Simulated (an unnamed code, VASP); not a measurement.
## WS2 in VASP and in the unnamed code

Contents of INCAR:

```
PREC = Accurate ; ENCUT = 400
EDIFF = 1E-6 ; ISMEAR = 0
SIGMA = 0.05 ; LREAL = False
LASPH = True ; NELM = 120
ALGO = Normal ; ISIF = 2
LWAVE = False ; LCHARG = True
LDIPOL = True ; IDIPOL = 3
DIPOL = 0.5 0.5 0.399 ; GGA = PE
IVDW = 12 ; LELF = True
LVHAR = True ; LVACPOTAV = True
NBANDS = 35 ; GGA_COMPAT = False
NELMDL = -8
```

Contents of KPOINTS:

```
regular mesh
0
Gamma
  9 9 1
```

The input POSCAR:

```
WS2
1.0
    3.1595943651      0.0000000000      0.0000000000
   -1.5797971825      2.7362889858      0.0000000000
    0.0000000000      0.0000000000     23.8037626951
W S
2 4
Direct
    0.0000000000      0.0000000000      0.2552512706
    0.6666666667      1.3333333333      0.5426798354
    0.3333333333      0.6666666667      0.3214567985
    0.3333333333      0.6666666667      0.1890457428
    0.3333333333      0.6666666667      0.6088853632
    0.3333333333      0.6666666667      0.4764743076
```

Input for the unnamed code:

```yaml
crystal:
  lattice:
    - [3.1595943651, 0.0, 0.0]
    - [-1.5797971825, 2.7362889858, 0.0]
    - [0.0, 0.0, 23.8037626951]
  atoms:
    - { symbol: W, position: [0.0, 0.0, 0.2552512706] }
    - { symbol: S, position: [0.3333333333, 0.6666666667, 0.3214567985] }
    - { symbol: S, position: [0.3333333333, 0.6666666667, 0.1890457428] }
    - { symbol: W, position: [0.6666666667, 1.3333333333, 0.5426798354] }
    - { symbol: S, position: [0.3333333333, 0.6666666667, 0.6088853632] }
    - { symbol: S, position: [0.3333333333, 0.6666666667, 0.4764743076] }
basis:
  ecutwfc: 420
kpoints:
  mp_grid: { grid: [9, 9, 1] }
hamiltonian:
  xc: pbe
  pseudopotentials: { kind: paw, paw: { folder: soft_1 } }
  dispersion: d3bj
scf:
  occupations: { method: gaussian, width: 0.05 }
output:
  forces: true
  eigenvalues: true
efield:
  axis: 3
  dipole_correction: true
  ramp_width: 0.04
```

Alike in both runs: task single point; functional PBE; dispersion D3(BJ); k mesh 9 × 9 × 1; occupations gaussian, width 0.05 eV; no spin polarisation.

|  | VASP | unnamed code |
| --- | --- | --- |
| version | VASP 6.6.1 | unnamed code |
| potentials or method | VASP PAW PBE potentials, release 64 (W_sv, S), cutoff 400 eV | scalar-relativistic, plane waves, PAW |
| valence electrons in the cell | 52 | 52 |

The unnamed code gave:

- gap on the k mesh at the Fermi level (eV): 1.79
- least direct gap on the mesh (eV): 1.92
- rms of the force components (eV/Å): 0.014

Which values does VASP return?

gap on the k mesh at the Fermi level (eV): 1.81; least direct gap on the mesh (eV): 1.92; rms of the force components (eV/Å): 0.014.

Neither program's run includes spin-orbit coupling.

Cost of the runs:

- unnamed code: 10 s of wall time on 1 thread of an Arm Neoverse V2, started by `dft run input.yaml --threads 1 --pin off --max-ram 3072MiB --backend cpu --events-out ev --progress --plain --runs-dir out`.

Each run was timed once on a shared host, so it is rough. A run may also have computed things that aren't shown. The unnamed code was a development build. These times show the scale of the cost.
